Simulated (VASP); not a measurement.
# W (Im-3m) in VASP: single point with PBEsol

Aim: the single point of W with PBEsol.

All numbers are computed with VASP 6.6.1; they aren't measurements. Logs are shortened: lines on timing, memory, paths and dates and some standing lists are left out, and cuts for length are marked.

**1. The cell of the first run**

Symmetry: Im-3m, No. 229, cubic system. The conventional cell has a = 3.153 Å, b = 3.153 Å, c = 3.153 Å, α = 90.00°, β = 90.00°, γ = 90.00°. Within 3.6 Å of W (site symmetry m-3m) lie 14 W at 2.73 to 3.15 Å.

**2. Single point, PBEsol**

File INCAR:

```
PREC     = Accurate       # precision mode
ENCUT    = 500            # plane-wave cutoff, eV
EDIFF    = 1E-6           # SCF threshold, eV
ISMEAR   = 1              # smearing method
SIGMA    = 0.05           # smearing width, eV
LREAL    = False          # projectors in reciprocal space
LASPH    = True           # aspherical terms in the spheres
NELM     = 120            # most SCF steps
ALGO     = Normal         # electronic algorithm
ISIF     = 2              # what is computed and relaxed
LWAVE    = False          # write WAVECAR
LCHARG   = True           # write CHGCAR
GGA      = PS             # functional
LELF     = True           # ELF
LVHAR    = True         
NBANDS   = 13             # bands
GGA_COMPAT= False
```

File KPOINTS:

```
Automatic mesh
0
Gamma
  9 9 9
```

File POSCAR:

```
W
1.0
   -1.5767153200      1.5767153200      1.5767153200
    1.5767153200     -1.5767153200      1.5767153200
    1.5767153200      1.5767153200     -1.5767153200
W
1
Direct
    0.0000000000      0.0000000000      0.0000000000
```

Potentials or basis: VASP PAW PBE potentials, release 64 (W_sv).

Run with:

```console
> cat potpaw_PBE.64/W_sv/POTCAR > POTCAR
> mpirun -np 1 vasp_std > vasp.out
```

OUTCAR:

```text
PREC = Accurate
   ENCUT = 500
   EDIFF = 1E-6
   ISMEAR = 1
   LREAL = False
   LASPH = True
   NELM = 120
   ISIF = 2
   GGA = PS

 ion  position               nearest neighbor table
   1  0.000  0.000  0.000-

  LATTYP: Found a body centered cubic cell.
 ALAT       =     3.1534306400

  Lattice vectors:

 A1 = (  -1.5767153200,   1.5767153200,   1.5767153200)
 A2 = (   1.5767153200,  -1.5767153200,   1.5767153200)
 A3 = (   1.5767153200,   1.5767153200,  -1.5767153200)

Analysis of symmetry for initial positions (statically):
=====================================================================
 Subroutine PRICEL returns:
 Original cell was already a primitive cell.

 Routine SETGRP: Setting up the symmetry group for a
 body centered cubic supercell.

 Subroutine GETGRP returns: Found 48 space group operations
 (whereof 48 operations were pure point group operations)
 out of a pool of 48 trial point group operations.

The static configuration has the point symmetry O_h .

Analysis of symmetry for dynamics (positions and initial velocities):
=====================================================================
 Subroutine PRICEL returns:
 Original cell was already a primitive cell.

 Routine SETGRP: Setting up the symmetry group for a
 body centered cubic supercell.

 Subroutine GETGRP returns: Found 48 space group operations
 (whereof 48 operations were pure point group operations)
 out of a pool of 48 trial point group operations.

The dynamic configuration has the point symmetry O_h .

 Subroutine INISYM returns: Found 48 space group operations
 (whereof 48 operations are pure point group operations),
 and found     1 'primitive' translations

----------------------------------------------------------------------------------------

                                     Primitive cell

  volume of cell :      15.6791

  direct lattice vectors                    reciprocal lattice vectors
    -1.576715320  1.576715320  1.576715320     0.000000000  0.317114950  0.317114950
     1.576715320 -1.576715320  1.576715320     0.317114950  0.000000000  0.317114950
     1.576715320  1.576715320 -1.576715320     0.317114950  0.317114950  0.000000000

  length of vectors
     2.730951043  2.730951043  2.730951043     0.448468263  0.448468263  0.448468263

  position of ions in fractional coordinates (direct lattice)
     0.000000000  0.000000000  0.000000000

  ion indices of the primitive-cell ions
   primitive index   ion index
                 1           1

----------------------------------------------------------------------------------------

 KPOINTS: Automatic mesh

Automatic generation of k-mesh.
 Grid dimensions read from file:
 generate k-points for:    9    9    9

 Generating k-lattice:

  Cartesian coordinates                     Fractional coordinates (reciprocal lattice)
     0.000000000  0.035234994  0.035234994     0.111111111  0.000000000  0.000000000
     0.035234994  0.000000000  0.035234994     0.000000000  0.111111111  0.000000000
     0.035234994  0.035234994  0.000000000     0.000000000  0.000000000  0.111111111

  Length of vectors
     0.049829807  0.049829807  0.049829807

  Shift w.r.t. Gamma in fractional coordinates (k-lattice)
     0.000000000  0.000000000  0.000000000

 Subroutine IBZKPT returns following result:
 ===========================================

 Found     35 irreducible k-points:

 Following reciprocal coordinates:
            Coordinates               Weight
  0.000000  0.000000  0.000000      1.000000
  0.111111  0.000000  0.000000     12.000000
  0.222222  0.000000  0.000000     12.000000
  0.333333  0.000000  0.000000     12.000000
  0.444444  0.000000  0.000000     12.000000
  0.111111  0.111111  0.000000     24.000000
[... 16 lines left out ...]
 -0.333333  0.444444  0.111111     48.000000
 -0.444444 -0.444444  0.111111     24.000000
 [... further k-points ...]
   k-points           NKPTS =     35   k-points in BZ     NKDIM =     35   number of bands    NBANDS=     13
   number of dos      NEDOS =    301   number of ions     NIONS =      1
   total plane-waves  NPLWV =   8000
   dimension x,y,z NGX =    20 NGY =   20 NGZ =   20
   dimension x,y,z NGXF=    40 NGYF=   40 NGZF=   40
   ions per type =               1
   NGX,Y,Z   is equivalent  to a cutoff of  12.17, 12.17, 12.17 a.u.
   NGXF,Y,Z  is equivalent  to a cutoff of  24.35, 24.35, 24.35 a.u.
 SYSTEM =  unknown system
   PREC   = accura    normal or accurate (medium, high low for compatibility)
   ISTART =      0    job   : 0-new  1-cont  2-samecut
   ICHARG =      2    charge: 1-file 2-atom 10-const
   ISPIN  =      1    spin polarized calculation?
   LNONCOLLINEAR =      F non collinear calculations
   LSORBIT =      F    spin-orbit coupling
   LASPH  =      T    aspherical Exc in radial PAW
   ENCUT  =  500.0 eV  36.75 Ry    6.06 a.u.   4.98  4.98  4.98*2*pi/ulx,y,z
   NELM   =    120;   NELMIN=  2; NELMDL= -5     # of ELM steps
   EDIFF  = 0.1E-05   stopping-criterion for ELM
   LREAL  =      F    real-space projection
   EDIFFG = 0.1E-04   stopping-criterion for IOM
   NSW    =      0    number of steps for IOM
   IBRION =     -1    ionic relax: 0-MD 1-quasi-New 2-CG
   NFREE  =      0    steps in history (QN), initial steepest desc. (CG)
   ISIF   =      2    stress and relaxation
   ISYM   =      2    0-nonsym 1-usesym 2-fastsym
   POTIM  = 0.5000    time-step for ionic-motion
   TEBEG  =    0.0;   TEEND  =   0.0 temperature during run
   PSTRESS=    0.0 pullay stress
   NELECT =      14.0000    total number of electrons
   NUPDOWN=      -1.0000    fix difference up-down
   EMIN   =  10.00;   EMAX   =-10.00  energy-range for DOS
   EFERMI =   0.00;   METHOD = LEGACY
   ISMEAR =     1;   SIGMA  =   0.05  broadening in eV -4-tet -1-fermi 0-gaus
   EFERMI_NEDOS =   21; number of points for ismear=-14 and -15
   IALGO  =     38    algorithm
   IMIX   =      4    mixing-type and parameters
     AMIX     =   0.40;   BMIX     =  1.00
     AMIX_MAG =   1.60;   BMIX_MAG =  1.00
  volume/ion in A,a.u.               =      15.68       105.81
  Fermi-wavevector in a.u.,A,eV,Ry     =   1.576440  2.979040 33.812714  2.485164
  Thomas-Fermi vector in A             =   2.677273
   LORBIT       =      0    0 simple, 1 ext, 2 COOP (PROOUT), +10 PAW based schemes
   GGA     = PS    functional components
   LHFCALC =     F    Hartree Fock is set to
   AEXX    =    0.0000 exact exchange contribution
   IVDW    =     0    specifies the selected vdW correction
   LEPSILON=     F    determine dielectric tensor
   LRPA    =     F    only Hartree local field effects (RPA)
 non-spin polarized calculation
 Methfessel and Paxton  Order N= 1 SIGMA  =   0.05
  energy-cutoff  :      500.00
  volume of cell :       15.68
 maximum number of plane-waves:       410
   NGX =  9   NGY =  9   NGZ =  9

 number of electron      14.0000005 magnetization

 Free energy of the ion-electron system (eV)
  ---------------------------------------------------
  ext. energy  EPLUGINS =         0.00000000
  ---------------------------------------------------
  free energy    TOTEN  =       -13.81395237 eV

  energy without entropy =      -13.81248360  energy(sigma->0) =      -13.81346278

 E-fermi :  11.5084     XC(G=0): -13.8233

 val. band max:       11.2096380820   @ k =   0.4444   0.1111   0.0000
 cond. band min:      11.5093970206   @ k =  -0.3333   0.3333   0.2222
 fundamental gap:      0.2997589386
 Fermi energy:        11.5084019183

 k-point     1 :       0.0000    0.0000    0.0000
  band No.  band energies     occupation
      1     -62.6994      2.00000
      2     -26.2404      2.00000
      3     -26.2404      2.00000
      4     -26.2404      2.00000
      5       1.7198      2.00000
      6      10.1801      2.00000
      7      10.1801      2.00000
      8      10.1801      2.00000
      9      13.6951      0.00000
     10      13.6951      0.00000
     11      26.0001      0.00000
     12      26.0001      0.00000
     13      26.0001      0.00000

 k-point     2 :       0.1111    0.0000    0.0000
  band No.  band energies     occupation
      1     -62.6830      2.00000
      2     -26.4095      2.00000
      3     -26.2931      2.00000
      4     -26.2413      2.00000
      5       2.3117      2.00000
      6       9.8291      2.00000
      7      10.0697      2.00000
      8      10.7627      2.00000
      9      13.2208      0.00000
     10      13.7053      0.00000
     11      26.4645      0.00000
     12      27.0100      0.00000
     13      27.3538      0.00000

 k-point     3 :       0.2222    0.0000    0.0000
  band No.  band energies     occupation
      1     -62.6412      2.00000
      2     -26.8219      2.00000
      3     -26.4245      2.00000
      4     -26.2437      2.00000
      5       3.7749      2.00000
      6       9.0495      2.00000
      7       9.6198      2.00000
      8      12.4310     -0.00000
      9      12.9886      0.00000
     10      13.8260      0.00000
     11      26.6051      0.00000
     12      28.5824      0.00000
     13      29.7377      0.00000
[... 305 lines left out ...]
 k-point    23 :      -0.3333    0.4444    0.1111
  band No.  band energies     occupation
      1     -62.5472      2.00000
      2     -27.3464      2.00000
      3     -26.8132      2.00000
      4     -26.4574      2.00000
      5       6.4037      2.00000
      6       8.3215      2.00000
      7       9.4726      2.00000
      8      12.3192     -0.00000
      9      14.8447      0.00000
     10      17.2353      0.00000
     11      23.6016      0.00000
     12      27.3190      0.00000
     13      28.9515      0.00000

 k-point    24 :      -0.4444   -0.4444    0.1111
  band No.  band energies     occupation
      1     -62.5325      2.00000
      2     -27.4463      2.00000
      3     -26.8823      2.00000
      4     -26.4565      2.00000
      5       6.3393      2.00000
      6       8.7326      2.00000
      7       9.1922      2.00000
      8      12.3476     -0.00000
      9      15.9410      0.00000
     10      19.2645      0.00000
     11      21.6253      0.00000
     12      25.8325      0.00000
     13      28.0519      0.00000

 [... further k-points ...]
[... 5 lines left out ...]
  --------------------------------------------------------------------------------------
  -------------------------------------------------------------------------------------
  Total        0.0658067      0.0658067      0.0658067      0.0000000      0.0000000     -0.0000000
  in kB        6.7245178      6.7245178      6.7245178      0.0000000      0.0000000     -0.0000000
  external PRESSURE =       6.7245178 kB  Pullay stress =       0.0000000 kB

 VOLUME and BASIS-vectors are now :
 -----------------------------------------------------------------------------
  energy-cutoff  :      500.00
  volume of cell :       15.68
      direct lattice vectors                 reciprocal lattice vectors
    -1.576715320  1.576715320  1.576715320     0.000000000  0.317114950  0.317114950
     1.576715320 -1.576715320  1.576715320     0.317114950  0.000000000  0.317114950
     1.576715320  1.576715320 -1.576715320     0.317114950  0.317114950  0.000000000

 POSITION                                       TOTAL-FORCE (eV/Angst)
 -----------------------------------------------------------------------------------
      0.00000      0.00000      0.00000         0.000000     -0.000000      0.000000
 -----------------------------------------------------------------------------------
    total drift:                                0.000000     -0.000000      0.000000

  FREE ENERGIE OF THE ION-ELECTRON SYSTEM (eV)
  ---------------------------------------------------
  free  energy   TOTEN  =       -13.8139523709 eV

  energy  without entropy=      -13.8124836047  energy(sigma->0) =      -13.81346278
```

Wall time 8.3 s (1 thread of Intel Xeon 8481C, shared host); peak memory 0.12 GiB.

What came out:

```
Free energy            : -13.8140 eV
Pressure               : 0.7 GPa
Band gap on the k mesh : zero (bands 7 and 8 overlap by 5.33 eV)
```

Caveat: the PAW data sets were made with another functional, which shifts forces and pressure a little; spin-orbit coupling is left out, which moves the levels of the heavy elements.

The gap in the log of VASP goes by the Fermi energy; the results here count the filled bands.